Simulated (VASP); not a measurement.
# LaB17N17 (a cell with a defect) in VASP: further runs

LaB17N17 (a cell with a defect) is run at these levels: PBE; tasks: single point.

All numbers are computed with VASP 6.6.1; they aren't measurements. Logs are shortened: lines on timing, memory, paths and dates and some standing lists are left out, and cuts for length are marked.

**1. The cell of the first run**

The cell holds a defect, 35 atoms: a = 7.465 Å, b = 7.465 Å, c = 6.495 Å, α = 90.00°, β = 90.00°, γ = 120.00°.

**2. Single point, PBE, collinear spin**

Contents of INCAR:

```
PREC = Accurate
ENCUT = 520
EDIFF = 1E-6
ISMEAR = -1
SIGMA = 0.01
LREAL = Auto
LASPH = T
NELM = 200
ALGO = Normal
ISIF = 2
LWAVE = F
LCHARG = F
ISPIN = 2
MAGMOM = 0 0.12 0 0 0 0 0 0 0 0 0 0 0 0 0.01 0 0.01 0.03 0 0.02 0 0.02 0 0 0 0.01 0.01 0 0.01 0 0.1 0 0 0 0.06
LORBIT = 11
NUPDOWN = 1.0
LMAXMIX = 6
GGA = PE
NBANDS = 100
GGA_COMPAT = F
```

Contents of KPOINTS:

```
Automatic mesh
0
Gamma
  1 1 1
```

Contents of POSCAR:

```
LaB17N17
1.0
    7.4650312800      0.0000000000      0.0000000000
   -3.7325156400      6.4649067300      0.0000000000
    0.0000000000      0.0000000000      6.4954828800
B N La
17 17 1
Direct
    0.0052227075      0.1800629226      0.2461231951
    0.3544329818      0.1680186653      0.7816512019
    0.0047374608      0.5123357750      0.2277027016
    0.3547445922      0.5048960699      0.7947817114
    0.0058248857      0.8477853168      0.2308450392
    0.3601538575      0.8395310600      0.8017488609
    0.3381014410      0.1793543277      0.2414291638
    0.6868662527      0.1700089492      0.7810564809
    0.3379142503      0.5129630076      0.2429874775
    0.3383535378      0.8461490983      0.2655071273
    0.6858638853      0.8338098638      0.7985717299
    0.6717861500      0.1797518585      0.2293740169
    1.0217184790      0.1702306075      0.7483759237
    0.6690297303      0.5136007585      0.1558285995
    1.0250799400      0.5190289884      0.7731568373
    0.6720704842      0.8474518239      0.2364429294
    1.0255878211      0.8243676549      0.7798562622
    0.2430999938      0.2812660841      0.7588082504
    0.1160347537      0.0688345584      0.2515518908
    0.2424613016      0.6179484356      0.7912400194
    0.1155428820      0.4016664290      0.2493318865
    0.2419087905      0.9433218846      0.7923099937
    0.1148240705      0.7345550676      0.2539487873
    0.4505568253      0.0701148553      0.2578045437
    0.5712026583      0.6181334344      0.8230713711
    0.4500620891      0.4022090509      0.2131555152
    0.5814492791      0.9498058141      0.8029764833
    0.4506383098      0.7344826768      0.2631350173
    0.9098676680      0.2896241320      0.7533155102
    0.7833960095      0.0696687545      0.2480511503
    0.5708731877      0.2689519080      0.7848255617
    0.7825505851      0.4022730889      0.1876822744
    0.9079273280      0.9359912297      0.7556893137
    0.7832825704      0.7366980219      0.1974966332
    0.6977755630      0.5226677106      0.5540245531
```

Potentials or basis: VASP PAW PBE potentials, release 64 (B, N, La).

Command:

```sh
$ cat potpaw_PBE.64/B/POTCAR potpaw_PBE.64/N/POTCAR potpaw_PBE.64/La/POTCAR > POTCAR
$ mpirun -np 1 vasp_gam > vasp.out
```

OUTCAR:

```text
PREC = Accurate
   ENCUT = 520
   EDIFF = 1E-6
   ISMEAR = -1
   LREAL = Auto
   LASPH = T
   NELM = 200
   ISIF = 2
   ISPIN = 2
   LORBIT = 11
   NUPDOWN = 1.0
   GGA = PE

 ion  position               nearest neighbor table
   1  0.005  0.180  0.246-  21 1.43  30 1.43  19 1.44
   2  0.354  0.168  0.782-  31 1.40  22 1.45  18 1.46
   3  0.005  0.512  0.228-  21 1.44  23 1.45  32 1.46
   4  0.355  0.505  0.795-  25 1.41  20 1.46  18 1.46
   5  0.006  0.848  0.231-  19 1.44  23 1.44  34 1.45
   6  0.360  0.840  0.802-  27 1.43  20 1.44  22 1.44
   7  0.338  0.179  0.241-  19 1.44  24 1.44  26 1.45
   8  0.687  0.170  0.781-  31 1.39  27 1.43  29 1.45
   9  0.338  0.513  0.243-  28 1.44  21 1.44  26 1.45
  10  0.338  0.846  0.266-  23 1.45  28 1.45  24 1.45
  11  0.686  0.834  0.799-  25 1.40  27 1.43  33 1.46  35 2.85
  12  0.672  0.180  0.229-  30 1.44  24 1.44  32 1.46
  13  0.022  0.170  0.748-  18 1.43  29 1.50  33 1.52
  14  0.669  0.514  0.156-  26 1.46  34 1.47  32 1.47  35 2.59
  15  0.025  0.519  0.773-  20 1.41  29 1.49  35 2.84
  16  0.672  0.847  0.236-  30 1.44  28 1.44  34 1.46
  17  0.026  0.824  0.780-  22 1.40  33 1.49  35 2.78
  18  0.243  0.281  0.759-  13 1.43   2 1.46   4 1.46
  19  0.116  0.069  0.252-   5 1.44   1 1.44   7 1.44
  20  0.242  0.618  0.791-  15 1.41   6 1.44   4 1.46
[... 9 lines left out ...]
  30  0.783  0.070  0.248-   1 1.43  12 1.44  16 1.44
  31  0.571  0.269  0.785-   8 1.39   2 1.40  35 2.22
  32  0.783  0.402  0.188-   3 1.46  12 1.46  14 1.47  35 2.73
  33  0.908  0.936  0.756-  11 1.46  17 1.49  13 1.52
  34  0.783  0.737  0.197-   5 1.45  16 1.46  14 1.47  35 2.70
  35  0.698  0.523  0.554-  31 2.22  25 2.26  14 2.59  34 2.70  32 2.73  17 2.78  15 2.84  11 2.85

  LATTYP: Found a hexagonal cell.
 ALAT       =     7.4650312800
 C/A-ratio  =     0.8701213212

  Lattice vectors:

 A1 = (   7.4650312800,   0.0000000000,   0.0000000000)
 A2 = (  -3.7325156400,   6.4649067300,   0.0000000000)
 A3 = (   0.0000000000,   0.0000000000,   6.4954828800)

Analysis of symmetry for initial positions (statically):
=====================================================================
 Subroutine PRICEL returns:
 Original cell was already a primitive cell.

 Routine SETGRP: Setting up the symmetry group for a
 hexagonal supercell.

 Subroutine GETGRP returns: Found  1 space group operations
 (whereof  1 operations were pure point group operations)
 out of a pool of 24 trial point group operations.

The static configuration has the point symmetry C_1 .

Analysis of symmetry for dynamics (positions and initial velocities):
=====================================================================
 Subroutine PRICEL returns:
 Original cell was already a primitive cell.

 Routine SETGRP: Setting up the symmetry group for a
 hexagonal supercell.

 Subroutine GETGRP returns: Found  1 space group operations
 (whereof  1 operations were pure point group operations)
 out of a pool of 24 trial point group operations.

The dynamic configuration has the point symmetry C_1 .

Analysis of structural, dynamic, and magnetic symmetry:
=====================================================================
 Subroutine PRICEL returns:
 Original cell was already a primitive cell.

 Routine SETGRP: Setting up the symmetry group for a
 hexagonal supercell.

 Subroutine GETGRP returns: Found  1 space group operations
 (whereof  1 operations were pure point group operations)
 out of a pool of 24 trial point group operations.

The overall configuration has the point symmetry C_1 .

 Subroutine INISYM returns: Found  1 space group operations
 (whereof  1 operations are pure point group operations),
 and found     1 'primitive' translations

----------------------------------------------------------------------------------------

                                     Primitive cell

  volume of cell :     313.4768

  direct lattice vectors                    reciprocal lattice vectors
     7.465031280  0.000000000  0.000000000     0.133957912  0.077340636  0.000000000
    -3.732515640  6.464906730  0.000000000     0.000000000  0.154681273  0.000000000
     0.000000000  0.000000000  6.495482880     0.000000000  0.000000000  0.153953142

  length of vectors
     7.465031280  7.465031281  6.495482880     0.154681273  0.154681273  0.153953142

  position of ions in fractional coordinates (direct lattice)
     0.005222708  0.180062923  0.246123195
     0.354432982  0.168018665  0.781651202
     0.004737461  0.512335775  0.227702702
     0.354744592  0.504896070  0.794781711
     0.005824886  0.847785317  0.230845039
     0.360153858  0.839531060  0.801748861
[... 27 lines left out ...]
     0.783282570  0.736698022  0.197496633
     0.697775563  0.522667711  0.554024553

  ion indices of the primitive-cell ions
   primitive index   ion index
                 1           1
                 2           2
                 3           3
                 4           4
                 5           5
                 6           6
[... 27 lines left out ...]
                34          34
                35          35

----------------------------------------------------------------------------------------

 KPOINTS: Automatic mesh

Automatic generation of k-mesh.
 Grid dimensions read from file:
 generate k-points for:    1    1    1

 Generating k-lattice:

  Cartesian coordinates                     Fractional coordinates (reciprocal lattice)
     0.133957912  0.077340636  0.000000000     1.000000000  0.000000000  0.000000000
     0.000000000  0.154681273  0.000000000     0.000000000  1.000000000  0.000000000
     0.000000000  0.000000000  0.153953142     0.000000000  0.000000000  1.000000000

  Length of vectors
     0.154681273  0.154681273  0.153953142

  Shift w.r.t. Gamma in fractional coordinates (k-lattice)
     0.000000000  0.000000000  0.000000000

 Subroutine IBZKPT returns following result:
 ===========================================

 Found      1 irreducible k-points:

 Following reciprocal coordinates:
            Coordinates               Weight
  0.000000  0.000000  0.000000      1.000000
   k-points           NKPTS =      1   k-points in BZ     NKDIM =      1   number of bands    NBANDS=    100
   number of dos      NEDOS =    301   number of ions     NIONS =     35
   total plane-waves  NPLWV = 150528
   dimension x,y,z NGX =    56 NGY =   56 NGZ =   48
   dimension x,y,z NGXF=   112 NGYF=  112 NGZF=   96
   ions per type =              17  17   1
   NGX,Y,Z   is equivalent  to a cutoff of  12.47, 12.47, 12.29 a.u.
   NGXF,Y,Z  is equivalent  to a cutoff of  24.94, 24.94, 24.57 a.u.
 SYSTEM =  unknown system
   PREC   = accura    normal or accurate (medium, high low for compatibility)
   ISTART =      0    job   : 0-new  1-cont  2-samecut
   ICHARG =      2    charge: 1-file 2-atom 10-const
   ISPIN  =      2    spin polarized calculation?
   LNONCOLLINEAR =      F non collinear calculations
   LSORBIT =      F    spin-orbit coupling
   LASPH  =      T    aspherical Exc in radial PAW
   ENCUT  =  520.0 eV  38.22 Ry    6.18 a.u.  13.88 13.88 12.08*2*pi/ulx,y,z
   NELM   =    200;   NELMIN=  2; NELMDL= -5     # of ELM steps
   EDIFF  = 0.1E-05   stopping-criterion for ELM
   LREAL  =      T    real-space projection
   EDIFFG = 0.1E-04   stopping-criterion for IOM
   NSW    =      0    number of steps for IOM
   IBRION =     -1    ionic relax: 0-MD 1-quasi-New 2-CG
   NFREE  =      0    steps in history (QN), initial steepest desc. (CG)
   ISIF   =      2    stress and relaxation
   ISYM   =      2    0-nonsym 1-usesym 2-fastsym
   POTIM  = 0.5000    time-step for ionic-motion
   TEBEG  =    0.0;   TEEND  =   0.0 temperature during run
   PSTRESS=    0.0 pullay stress
   NELECT =     147.0000    total number of electrons
   NUPDOWN=       1.0000    fix difference up-down
   EMIN   =  10.00;   EMAX   =-10.00  energy-range for DOS
   EFERMI =   0.00;   METHOD = LEGACY
   ISMEAR =    -1;   SIGMA  =   0.01  broadening in eV -4-tet -1-fermi 0-gaus
   EFERMI_NEDOS =   21; number of points for ismear=-14 and -15
   IALGO  =     38    algorithm
   IMIX   =      4    mixing-type and parameters
     AMIX     =   0.40;   BMIX     =  1.00
     AMIX_MAG =   1.60;   BMIX_MAG =  1.00
  volume/ion in A,a.u.               =       8.96        60.44
  Fermi-wavevector in a.u.,A,eV,Ry     =   1.271878  2.403501 22.009790  1.617674
  Thomas-Fermi vector in A             =   2.404787
   LORBIT       =     11    0 simple, 1 ext, 2 COOP (PROOUT), +10 PAW based schemes
   GGA     = PE    functional components
   LHFCALC =     F    Hartree Fock is set to
   AEXX    =    0.0000 exact exchange contribution
   IVDW    =     0    specifies the selected vdW correction
   LEPSILON=     F    determine dielectric tensor
   LRPA    =     F    only Hartree local field effects (RPA)
 spin polarized calculation
  energy-cutoff  :      520.00
  volume of cell :      313.48
 maximum number of plane-waves:      4207
 NGX is ok and might be reduce to    54
   NGX = 27   NGY = 27   NGZ = 25

 number of electron     147.0000003 magnetization       1.0000175

 Free energy of the ion-electron system (eV)
  ---------------------------------------------------
  ext. energy  EPLUGINS =         0.00000000
  ---------------------------------------------------
  free energy    TOTEN  =      -295.33086578 eV

  energy without entropy =     -295.33086578  energy(sigma->0) =     -295.33086578

 E-fermi :   4.4795     XC(G=0): -10.5227

 val. band max:        6.0736708503   @ k =   0.0000   0.0000   0.0000
 cond. band min:       6.4880642705   @ k =   0.0000   0.0000   0.0000
 fundamental gap:      0.4143934202
 Fermi energy:         6.2942725197

 spin component 1

 k-point     1 :       0.0000    0.0000    0.0000
  band No.  band energies     occupation
      1     -26.3973      1.00000
      2     -14.6701      1.00000
      3     -13.8294      1.00000
      4     -12.8838      1.00000
      5     -12.8459      1.00000
      6     -12.7702      1.00000
[... 77 lines left out ...]
     84       8.9591      0.00000
     85       9.0178      0.00000
 Fermi energy:         4.4795206123

 spin component 2

 k-point     1 :       0.0000    0.0000    0.0000
  band No.  band energies     occupation
      1     -26.3460      1.00000
      2     -14.6483      1.00000
      3     -13.8131      1.00000
      4     -12.8561      1.00000
      5     -12.8284      1.00000
      6     -12.7571      1.00000
[... 77 lines left out ...]
     84       8.9897      0.00000
     85       9.0695      0.00000
 [bands above 85 left out]

------------------------ aborting loop because EDIFF is reached ----------------------------------------

  FORCE on cell =-STRESS in cart. coord.  units (eV):
  Direction    XX          YY          ZZ          XY          YZ          ZX
  --------------------------------------------------------------------------------------
  -------------------------------------------------------------------------------------
  Total       16.7509844     13.5390509     24.5305831      2.8947628     -0.2625035     -0.8380363
  in kB       85.6141558     69.1979878    125.3756264     14.7951112     -1.3416532     -4.2831973
  external PRESSURE =      93.3959234 kB  Pullay stress =       0.0000000 kB

 VOLUME and BASIS-vectors are now :
 -----------------------------------------------------------------------------
  energy-cutoff  :      520.00
  volume of cell :      313.48
      direct lattice vectors                 reciprocal lattice vectors
     7.465031280  0.000000000  0.000000000     0.133957912  0.077340636  0.000000000
    -3.732515640  6.464906730  0.000000000     0.000000000  0.154681273  0.000000000
     0.000000000  0.000000000  6.495482880     0.000000000  0.000000000  0.153953142

 POSITION                                       TOTAL-FORCE (eV/Angst)
 -----------------------------------------------------------------------------------
     -0.63310      1.16409      1.59869         0.006309     -0.002703     -0.000863
      2.01872      1.08623      5.07720        -0.002196     -0.008602      0.004831
     -1.87694      3.31220      1.47904         0.011217      0.018217     -0.004952
      0.76365      3.26411      5.16249        -0.006316     -0.017986     -0.000137
     -3.12089      5.48085      1.49945        -0.003159      0.010998     -0.000948
     -0.44500      5.42749      5.20775        -0.001615     -0.009013      0.006326
[... 27 lines left out ...]
      3.09749      4.76268      1.28284         0.002070      0.011472      0.028796
      3.25805      3.37900      3.59866         0.002749      0.003579      0.003846
 -----------------------------------------------------------------------------------
    total drift:                                0.000577      0.000368      0.000468

  FREE ENERGIE OF THE ION-ELECTRON SYSTEM (eV)
  ---------------------------------------------------
  free  energy   TOTEN  =      -295.3308657814 eV

  energy  without entropy=     -295.3308657812  energy(sigma->0) =     -295.33086578

 total charge

# of ion       s       p       d       f       tot
--------------------------------------------------
    1        0.739   1.486   0.000   0.000   2.225
    2        0.744   1.462   0.000   0.000   2.207
    3        0.731   1.440   0.000   0.000   2.171
    4        0.740   1.446   0.000   0.000   2.186
    5        0.735   1.447   0.000   0.000   2.182
    6        0.747   1.479   0.000   0.000   2.227
[... 27 lines left out ...]
   34        1.221   2.798   0.000   0.000   4.019
   35        2.037   5.667   0.864   0.309   8.877
--------------------------------------------------
tot         35.314  77.436   0.864   0.309 113.922

 magnetization (x)

# of ion       s       p       d       f       tot
--------------------------------------------------
    1        0.003   0.043   0.000   0.000   0.046
    2        0.000   0.001   0.000   0.000   0.001
    3        0.002   0.019   0.000   0.000   0.021
    4        0.001   0.002   0.000   0.000   0.002
    5        0.001   0.010   0.000   0.000   0.011
    6        0.002   0.024   0.000   0.000   0.026
[... 27 lines left out ...]
   34       -0.001  -0.011   0.000   0.000  -0.012
   35        0.005  -0.002   0.091   0.027   0.120
--------------------------------------------------
tot          0.043   0.312   0.091   0.027   0.472
```

Wall time 4.1 min (1 thread of Intel Xeon 8481C, shared host); peak memory 0.5 GiB.

Results:

```
Free energy                                           : -295.3309 eV
Pressure                                              : 9.3 GPa
Largest force                                         : 0.065 eV/Å
Net moment                                            : 1.00 μB per cell
Site moments                                          : B +0.05, +0.00, +0.02, +0.01, +0.03, -0.00, +0.07, +0.11 (each value once); N -0.01, -0.00, +0.00, +0.01 (each value once); La +0.12 μB
Valence electrons inside the program's atomic spheres : B 2.23, 2.21, 2.17, 2.19, 2.18, 2.26, 2.25, 2.07, 2.12, 1.95, 1.96 (each value once); N 4.01, 4.05, 4.03, 4.04, 3.99, 4.02, 4.06, 3.95, 4.00, 3.93 (each value once); La 8.88
```

Forces in eV/Å, atoms in the order of the input:
```
B    0.006 -0.003 -0.001
B   -0.002 -0.009  0.005
B    0.011  0.018 -0.005
B   -0.006 -0.018  0.000
B   -0.003  0.011 -0.001
B   -0.002 -0.009  0.006
B   -0.007  0.004  0.004
B    0.006 -0.006 -0.001
B   -0.013  0.013  0.002
B   -0.001  0.001  0.005
B    0.009  0.019  0.004
B    0.000 -0.002 -0.006
B   -0.011 -0.009 -0.006
B   -0.009  0.017 -0.043
B   -0.038  0.021 -0.008
B   -0.012  0.000  0.004
B    0.006 -0.064  0.004
N    0.012 -0.007  0.003
N    0.003  0.006 -0.004
N    0.015 -0.009  0.014
N   -0.009 -0.006 -0.004
N    0.002  0.003 -0.013
N   -0.004  0.009 -0.009
N   -0.004  0.010 -0.008
N    0.034 -0.024 -0.004
N    0.005  0.005  0.029
N    0.008 -0.013 -0.005
N    0.006  0.010  0.002
N    0.001 -0.010  0.003
N    0.000  0.017  0.004
N   -0.012  0.015 -0.014
N   -0.003  0.002  0.008
N    0.010 -0.006  0.001
N    0.002  0.011  0.029
La   0.003  0.004  0.004
```

Caveat: the k points lie up to 0.97 Å⁻¹ apart, too coarse for converged energies, forces and pressures; spin-orbit coupling is left out, which moves the levels of the heavy elements; the total moment is fixed, so each spin has its own Fermi level and the state may be an excited one.

(Continued in part 2 of 2.)
